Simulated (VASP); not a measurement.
# GaP (zincblende type) (F-43m) in VASP: notebook, part 2 of 2

VASP 6.6.1. Earlier steps stand in the parts before.

## Step 3: Relaxation of cell and atoms, PBE

This run uses another cell than the first one, of 19.91 Å³/atom.

INCAR

```
  PREC = Accurate
  ENCUT = 600
  EDIFF = 1E-6
  ISMEAR = -1
  SIGMA = 0.02
  LREAL = False
  LASPH = True
  NELM = 80
  ALGO = Normal
  ISIF = 3
  LWAVE = False
  LCHARG = False
  GGA = PE
  IBRION = 2
  NSW = 60
  EDIFFG = -0.005
```

KPOINTS

```
Automatic mesh
0
Gamma
  11 11 11
```

POSCAR

```
GaP
1.0
    0.0000000000      2.7103316823      2.7103316823
    2.7103316823      0.0000000000      2.7103316823
    2.7103316823      2.7103316823      0.0000000000
Ga P
1 1
Direct
    0.0000000000      0.0000000000      0.0000000000
    0.2500000000      0.2500000000      0.2500000000
```

Potentials or basis: VASP PAW PBE potentials, release 64 (Ga_d, P).

Run with:

```bash
$ cat potpaw_PBE.64/Ga_d/POTCAR potpaw_PBE.64/P/POTCAR > POTCAR
$ mpirun -np 1 vasp_std > vasp.out
```

OUTCAR:

```text
PREC = Accurate
   ENCUT = 600
   EDIFF = 1E-6
   ISMEAR = -1
   LREAL = False
   LASPH = True
   NELM = 80
   ISIF = 3
   GGA = PE
   IBRION = 2
   NSW = 60
   EDIFFG = -0.005

 ion  position               nearest neighbor table
   1  0.000  0.000  0.000-   2 2.35   2 2.35   2 2.35   2 2.35
   2  0.250  0.250  0.250-   1 2.35   1 2.35   1 2.35   1 2.35

  LATTYP: Found a face centered cubic cell.
 ALAT       =     5.4206633646

  Lattice vectors:

 A1 = (   0.0000000000,   2.7103316823,   2.7103316823)
 A2 = (   2.7103316823,   0.0000000000,   2.7103316823)
 A3 = (   2.7103316823,   2.7103316823,   0.0000000000)

Analysis of symmetry for initial positions (statically):
=====================================================================
 Subroutine PRICEL returns:
 Original cell was already a primitive cell.

 Routine SETGRP: Setting up the symmetry group for a
 face centered cubic supercell.

 Subroutine GETGRP returns: Found 24 space group operations
 (whereof 24 operations were pure point group operations)
 out of a pool of 48 trial point group operations.

The static configuration has the point symmetry T_d .

Analysis of symmetry for dynamics (positions and initial velocities):
=====================================================================
 Subroutine PRICEL returns:
 Original cell was already a primitive cell.

 Routine SETGRP: Setting up the symmetry group for a
 face centered cubic supercell.

 Subroutine GETGRP returns: Found 24 space group operations
 (whereof 24 operations were pure point group operations)
 out of a pool of 48 trial point group operations.

The dynamic configuration has the point symmetry T_d .

 Subroutine INISYM returns: Found 24 space group operations
 (whereof 24 operations are pure point group operations),
 and found     1 'primitive' translations

----------------------------------------------------------------------------------------

[... 133 lines left out ...]

 Free energy of the ion-electron system (eV)
  ---------------------------------------------------
  ext. energy  EPLUGINS =         0.00000000
  ---------------------------------------------------
  free energy    TOTEN  =        -9.10499949 eV

  energy without entropy =       -9.10499949  energy(sigma->0) =       -9.10499949

------------------------ aborting loop because EDIFF is reached ----------------------------------------

  FORCE on cell =-STRESS in cart. coord.  units (eV):
  Direction    XX          YY          ZZ          XY          YZ          ZX
  --------------------------------------------------------------------------------------
  -------------------------------------------------------------------------------------
  Total        0.9731219      0.9731219      0.9731219      0.0000000      0.0000000      0.0000000
  in kB       39.1543945     39.1543945     39.1543945      0.0000000      0.0000000      0.0000000
  external PRESSURE =      39.1543945 kB  Pullay stress =       0.0000000 kB
[... 59 lines left out ...]
--------------------------------------- Ionic step        3  -------------------------------------------

 number of electron      17.9999991 magnetization

 Free energy of the ion-electron system (eV)
  ---------------------------------------------------
  ext. energy  EPLUGINS =         0.00000000
  ---------------------------------------------------
  free energy    TOTEN  =        -9.12743230 eV

  energy without entropy =       -9.12743230  energy(sigma->0) =       -9.12743230

 E-fermi :   4.7830     XC(G=0):  -9.6959

 val. band max:        4.3468399709   @ k =   0.0000   0.0000   0.0000
 cond. band min:       5.9244305935   @ k =   0.0000   0.0000   0.0000
 fundamental gap:      1.5775906226
 Fermi energy:         4.7829890737

 k-point     1 :       0.0000    0.0000    0.0000
  band No.  band energies     occupation
      1     -10.1547      2.00000
      2     -10.1547      2.00000
      3     -10.1547      2.00000
      4     -10.0639      2.00000
      5     -10.0639      2.00000
      6      -7.9209      2.00000
      7       4.3468      2.00000
      8       4.3468      2.00000
      9       4.3468      2.00000
     10       5.9244      0.00000
     11       8.2435      0.00000
     12       8.2435      0.00000
     13       8.2435      0.00000
[... 354 lines left out ...]
  band No.  band energies     occupation
      1     -10.2035      2.00000
      2     -10.1367      2.00000
      3     -10.1343      2.00000
      4     -10.0671      2.00000
      5     -10.0599      2.00000
      6      -6.8870      2.00000
      7       0.2797      2.00000
      8       2.0957      2.00000
      9       3.7517      2.00000
     10       7.4983      0.00000
     11       9.2253      0.00000
     12       9.2638      0.00000
     13      10.1464      0.00000

 [... further k-points ...]

------------------------ aborting loop because EDIFF is reached ----------------------------------------

  FORCE on cell =-STRESS in cart. coord.  units (eV):
  Direction    XX          YY          ZZ          XY          YZ          ZX
  --------------------------------------------------------------------------------------
  -------------------------------------------------------------------------------------
  Total        0.0000404      0.0000404      0.0000404      0.0000000      0.0000000      0.0000000
  in kB        0.0015520      0.0015520      0.0015520      0.0000000      0.0000000      0.0000000
  external PRESSURE =       0.0015520 kB  Pullay stress =       0.0000000 kB
[... 17 lines left out ...]
  FREE ENERGIE OF THE ION-ELECTRON SYSTEM (eV)
  ---------------------------------------------------
  free  energy   TOTEN  =        -9.1274323002 eV

  energy  without entropy=       -9.1274323002  energy(sigma->0) =       -9.12743230

 reached required accuracy - stopping structural energy minimisation
```

OSZICAR:

```text
N       E                     dE             d eps       ncg     rms          rms(c)
DAV:   1     0.859218954444E+02    0.85922E+02   -0.99747E+03  1472   0.217E+03
DAV:   2    -0.260580065148E+01   -0.88528E+02   -0.85180E+02  1571   0.358E+02
DAV:   3    -0.924789547003E+01   -0.66421E+01   -0.65740E+01  1811   0.795E+01
[... 24 lines left out ...]
DAV:   3    -0.912907992832E+01    0.15402E-01   -0.17985E-02  1936   0.284E+00    0.184E-01
DAV:   4    -0.912768112667E+01    0.13988E-02   -0.17826E-03  1642   0.607E-01    0.753E-02
DAV:   5    -0.912743339481E+01    0.24773E-03   -0.16075E-04  1983   0.193E-01    0.190E-02
DAV:   6    -0.912743181840E+01    0.15764E-05   -0.76616E-06  2016   0.343E-02    0.901E-03
DAV:   7    -0.912743230016E+01   -0.48177E-06   -0.61749E-07   993   0.106E-02
   3 F= -.91274323E+01 E0= -.91274323E+01  d E =-.224328E-01
```

It took 66 s on 1 thread of Intel Xeon 6975P-C (Granite Rapids), shared host; peak memory 0.2 GiB.

Results:

```yaml
Free_energy: -9.1274 eV
Relaxed_volume: 20.86 Å³/atom
Relaxed_cell: a = 3.893 Å, b = 3.893 Å, c = 3.893 Å, α = 60.00°, β = 60.00°, γ = 60.00°
Space_group_after_relaxing_to_0.1_Å: F-43m (No. 216)
Energy_gained_by_relaxing: 11.2 meV/atom
Ionic_steps: 3
Pressure_after_relaxing: 0.0 GPa
Band_gap_on_the_k_mesh: 1.58 eV
```

The path:
| step | energy change (eV) | largest force (eV/Å) | pressure (GPa) | volume (Å³) |
| --- | --- | --- | --- | --- |
| 1 | 0.0000 | 0.0000 | 3.92 | 39.82 |
| 2 | -0.0173 | 0.0000 | -1.64 | 42.69 |
| 3 | -0.0224 | 0.0000 | 0.00 | 41.72 |

Final structure:
```
Ga P
1.0
     0.00000    2.75289    2.75289
     2.75289    0.00000    2.75289
     2.75289    2.75289    0.00000
Ga P
1 1
Direct
  0.00000 0.00000 0.00000
  0.25000 0.25000 0.25000
```

Caveat: an odd mesh through Γ misses points on the zone boundary, where band edges can lie.

## Step 4: Single point, PBE

INCAR

```
PREC     = Accurate       # precision mode
ENCUT    = 520            # plane-wave cutoff, eV
EDIFF    = 1E-6           # SCF threshold, eV
ISMEAR   = -1             # smearing method
SIGMA    = 0.02           # smearing width, eV
LREAL    = F              # projectors in reciprocal space
LASPH    = T              # aspherical terms in the spheres
NELM     = 100            # most SCF steps
ALGO     = Normal         # electronic algorithm
ISIF     = 2              # what is computed and relaxed
LWAVE    = F              # write WAVECAR
LCHARG   = F              # write CHGCAR
GGA      = PE             # functional
NBANDS   = 26             # bands
```

KPOINTS

```
regular mesh
0
Gamma
  8 6 8
```

POSCAR

```
GaP
1.0
   -2.7529909719      2.7529909719      0.0000000000
    0.0000000000      0.0000000000      5.5059819439
    2.7529909719      2.7529909719      0.0000000000
Ga P
2 2
Direct
    0.0000000000      0.0000000000      0.0000000000
    0.5000000000      0.5000000000      0.5000000000
    0.0000000000      0.2500000000      0.5000000000
    0.5000000000      0.7500000000      0.0000000000
```

Potentials or basis: VASP PAW PBE potentials, release 64 (Ga_d, P).

Run with:

```bash
$ cat potpaw_PBE.64/Ga_d/POTCAR potpaw_PBE.64/P/POTCAR > POTCAR
$ mpirun -np 1 vasp_std > vasp.out
```

OUTCAR:

```text
PREC = Accurate
   ENCUT = 520
   EDIFF = 1E-6
   ISMEAR = -1
   LREAL = F
   LASPH = T
   NELM = 100
   ISIF = 2
   GGA = PE

 ion  position               nearest neighbor table
   1  0.000  0.000  0.000-   3 2.38   4 2.38   3 2.38   4 2.38
   2  0.500  0.500  0.500-   3 2.38   4 2.38   4 2.38   3 2.38
   3  0.000  0.250  0.500-   1 2.38   2 2.38   1 2.38   2 2.38
   4  0.500  0.750  0.000-   1 2.38   2 2.38   2 2.38   1 2.38

  LATTYP: Found a simple tetragonal cell.
[... 910 lines left out ...]
  FORCE on cell =-STRESS in cart. coord.  units (eV):
  Direction    XX          YY          ZZ          XY          YZ          ZX
  --------------------------------------------------------------------------------------
  -------------------------------------------------------------------------------------
  Total       -0.0587368     -0.0587368     -0.0718456      0.0000000     -0.0000000      0.0000000
  in kB       -1.1275787     -1.1275787     -1.3792288      0.0000000     -0.0000000      0.0000000
  external PRESSURE =      -1.2114621 kB  Pullay stress =       0.0000000 kB

 VOLUME and BASIS-vectors are now :
 -----------------------------------------------------------------------------
  energy-cutoff  :      520.00
  volume of cell :       83.46
      direct lattice vectors                 reciprocal lattice vectors
    -2.752990972  2.752990972  0.000000000    -0.181620646  0.181620646  0.000000000
     0.000000000  0.000000000  5.505981944     0.000000000  0.000000000  0.181620646
     2.752990972  2.752990972  0.000000000     0.181620646  0.181620646  0.000000000

 POSITION                                       TOTAL-FORCE (eV/Angst)
 -----------------------------------------------------------------------------------
      0.00000      0.00000      0.00000         0.000000     -0.000000     -0.000000
      0.00000      2.75299      2.75299         0.000000     -0.000000     -0.000000
      1.37650      1.37650      1.37650        -0.000000      0.000000      0.000000
     -1.37650      1.37650      4.12949        -0.000000      0.000000      0.000000
 -----------------------------------------------------------------------------------
    total drift:                                0.000000      0.000000      0.000002

  FREE ENERGIE OF THE ION-ELECTRON SYSTEM (eV)
  ---------------------------------------------------
  free  energy   TOTEN  =       -18.2544314955 eV

  energy  without entropy=      -18.2544314955  energy(sigma->0) =      -18.25443150
```

OSZICAR:

```text
N       E                     dE             d eps       ncg     rms          rms(c)
DAV:   1     0.236210951680E+03    0.23621E+03   -0.17265E+04  3264   0.202E+03
DAV:   2     0.947098433571E+01   -0.22674E+03   -0.21780E+03  3346   0.428E+02
DAV:   3    -0.178694081858E+02   -0.27340E+02   -0.27038E+02  3896   0.121E+02
DAV:   4    -0.187487514955E+02   -0.87934E+00   -0.87688E+00  3672   0.222E+01
DAV:   5    -0.187736101955E+02   -0.24859E-01   -0.24834E-01  4268   0.341E+00    0.584E+00
DAV:   6    -0.182959773921E+02    0.47763E+00   -0.84505E-01  4524   0.125E+01    0.353E+00
DAV:   7    -0.182531578536E+02    0.42820E-01   -0.36094E-01  3634   0.297E+00    0.156E+00
DAV:   8    -0.182550527743E+02   -0.18949E-02   -0.64028E-02  3844   0.319E+00    0.164E-01
DAV:   9    -0.182540210407E+02    0.10317E-02   -0.10180E-02  3978   0.175E+00    0.582E-02
DAV:  10    -0.182543034082E+02   -0.28237E-03   -0.12458E-03  3612   0.274E-01    0.304E-02
DAV:  11    -0.182544305160E+02   -0.12711E-03   -0.22724E-04  3664   0.823E-02    0.245E-02
DAV:  12    -0.182544314955E+02   -0.97949E-06   -0.77319E-06  4462   0.328E-02
   1 F= -.18254431E+02 E0= -.18254431E+02  d E =-.119206E-11
```

Run time: 2 min. Hardware: 1 thread of Intel Xeon 6975P-C (Granite Rapids), shared host; peak memory 0.25 GiB.

What came out:

```
Free energy            : -18.2544 eV
Pressure               : -0.1 GPa
Band gap on the k mesh : 1.58 eV
```

Levels at points of the mesh, in eV from the valence-band top:
| k point | band 16 | band 17 | band 18 | band 19 | band 20 | band 21 |
| --- | --- | --- | --- | --- | --- | --- |
| (0.00, 0.00, 0.00) | 0.00 | 0.00 | 0.00 | 1.58 | 1.72 | 1.85 |
| (0.50, 0.00, 0.00) | -3.26 | -1.15 | -1.15 | 3.11 | 3.11 | 5.63 |
| (0.00, 0.50, 0.00) | -1.61 | -1.61 | -1.61 | 2.21 | 2.21 | 3.65 |
| (0.50, 0.50, 0.00) | -1.07 | -1.07 | -1.07 | 1.58 | 1.58 | 4.73 |
| (0.50, 0.00, 0.50) | -2.58 | -2.58 | -2.58 | 1.72 | 1.72 | 1.85 |
| (0.50, 0.50, 0.50) | -3.43 | -3.27 | -3.27 | 4.70 | 4.70 | 4.73 |

## Step 5: Single point, PBE

INCAR

```
SYSTEM = GaP
PREC     = Accurate       ! precision mode
ENCUT    = 520            ! plane-wave cutoff, eV
EDIFF    = 1E-7           ! SCF threshold, eV
ISMEAR   = -1             ! smearing method
SIGMA    = 0.02           ! smearing width, eV
LREAL    = .False.        ! projectors in reciprocal space
LASPH    = .True.         ! aspherical terms in the spheres
NELM     = 80             ! most SCF steps
ALGO     = Normal         ! electronic algorithm
ISIF     = 2              ! what is computed and relaxed
LWAVE    = .False.        ! write WAVECAR
LCHARG   = .True.         ! write CHGCAR
GGA      = PE             ! functional
LELF     = .True.         ! ELF
LVHAR    = .True.       
NBANDS   = 26             ! bands
```

KPOINTS

```
regular mesh
0
Gamma
  8 6 8
  0 0 0
```

POSCAR is that of step 4.

Run with:

```bash
$ cat potpaw_PBE.64/Ga_d/POTCAR potpaw_PBE.64/P/POTCAR > POTCAR
$ mpirun -np 1 vasp_std > vasp.out
```

It took 2.2 min on 1 thread of Intel Xeon 6975P-C (Granite Rapids), shared host; peak memory 0.25 GiB.

It converged, with:

```yaml
Free_energy: -18.2544 eV
Pressure: 0.0 GPa
Band_gap_on_the_k_mesh: 1.58 eV
```

Levels at points of the mesh, in eV from the valence-band top:
```
           k point  band 15  band 16  band 17  band 18  band 19  band 20  band 21  band 22
(0.00, 0.00, 0.00)    -2.58     0.00     0.00     0.00     1.58     1.72     1.85     3.90
(0.50, 0.00, 0.00)    -3.26    -3.26    -1.15    -1.15     3.11     3.11     5.62     5.62
(0.00, 0.50, 0.00)    -1.61    -1.61    -1.61    -1.61     2.21     2.21     3.65     3.65
(0.50, 0.50, 0.00)    -1.07    -1.07    -1.07    -1.07     1.58     1.58     4.73     4.73
(0.50, 0.00, 0.50)    -2.58    -2.58    -2.58    -2.58     1.72     1.72     1.85     1.85
(0.50, 0.50, 0.50)    -3.43    -3.43    -3.27    -3.27     4.70     4.70     4.73     4.73
```

## Step 6: The runs side by side

| task | cell | k mesh | cutoff (eV) | gap on the mesh (eV) | pressure (GPa) |
| --- | --- | --- | --- | --- | --- |
| single point | a = 3.893 Å, angles 60.0°, 2 atoms, atomic positions A | 11 × 11 × 11 | 520 | 1.58 | 0.0 |
| relaxation of cell and atoms | relaxed from a = 3.833 Å, angles 60.0°, 2 atoms, atomic positions A | 11 × 11 × 11 | 600 | 1.58 | 0.0 |
| single point | a = 3.893, b = 5.506 Å, 4 atoms, atomic positions B | 8 × 6 × 8 | 520 | 1.58 | 0.0 |

Alike in all rows: level PBE; potentials or basis VASP PAW PBE potentials, release 64 (Ga_d, P); no spin polarisation; smearing fermi-dirac 0.02 eV.

Caveats: an odd mesh through Γ misses points on the zone boundary, where band edges can lie (at least some runs).

Absolute energies hang on the potentials; compare differences alone.
